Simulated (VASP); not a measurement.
A run of VASP 6.6.1 is set up as follows.

INCAR

```
SYSTEM = Cu
  PREC = Accurate
  ENCUT = 520
  EDIFF = 1E-6
  ISMEAR = 0
  SIGMA = 0.15
  LREAL = .False.
  LASPH = .True.
  NELM = 100
  ALGO = Normal
  ISIF = 2
  LWAVE = .False.
  LCHARG = .False.
  GGA = PS
  NBANDS = 12
```

KPOINTS

```
Automatic mesh
0
Gamma
  24 24 24
  0 0 0
```

Contents of POSCAR:

```
Cu
1.0
    0.0000000000      1.9878235619      1.3167343274
    1.9878235619      0.0000000000      1.3167343274
    1.9878235619      1.9878235619      0.0000000000
Cu
1
Direct
    0.0000000000      0.0000000000      0.0000000000
```

Potentials or basis: VASP PAW PBE potentials, release 64 (Cu).

Run with:

```sh
$ cat potpaw_PBE.64/Cu/POTCAR > POTCAR
$ mpirun -np 1 vasp_std > vasp.out
```

(1) Estimate the pressure.

(2) Predict the band gap on the k mesh.

Answers

(1) 18.9 GPa.

(2) zero (an odd number of electrons rules out a gap without spin polarisation).

Caveat: the cell stands under pressure; the PAW data sets were made with another functional, which shifts forces and pressure a little.

Time and hardware: the PBEsol single point behind this needed 2.3 min of wall time on one MPI rank of Intel Xeon 8259CL. The host was shared, so the time is rough.
